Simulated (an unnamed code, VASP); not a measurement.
CO2: VASP beside the unnamed code

```
O C
1.0
     5.03937    0.00000    0.00000
     0.00000    5.03937    0.00000
     0.00000    0.00000   24.78266
O C
2 1
Direct
  0.59551 0.40433 0.66597
  0.92330 0.07497 0.66291
  0.75936 0.23970 0.66431
```

Alike in both runs: task single point; functional PBE; dispersion D3(BJ); k mesh 4 × 4 × 1; occupations gaussian, width 0.1 eV; no spin polarisation.

```csv
,VASP,unnamed code
version,VASP 6.6.1,unnamed code
potentials or method,"VASP PAW PBE potentials, release 64 (O, C)","scalar-relativistic, plane waves, PAW"
plane-wave cutoff (eV),520,420
valence electrons in the cell,16,16
```

The unnamed code gave:

| Property | Result |
| --- | --- |
| gap on the k mesh at the Fermi level (eV) | 7.14 |
| rms of the force components (eV/Å) | 0.047 |

Question: What did VASP give for the same quantities?

Answer: gap on the k mesh at the Fermi level (eV): 7.14; rms of the force components (eV/Å): 0.258.

One of these differences is far larger than is usual between the two programs; its cause wasn't traced.

Noted on VASP's run: the standard files for N, O and F lose accuracy on very short bonds.

Cost of the runs:

- unnamed code: 1.4 s of wall time on 4 threads of an Intel Xeon 6975P-C (Granite Rapids), started by `dft run input.yaml --threads 4 --pin off --max-ram 10240MiB --backend cpu --events-out ev --progress --plain --runs-dir out`.

Each time is that of a single run on a shared host, so it is rough. A run may also have computed things that aren't shown. The unnamed code was a development build.
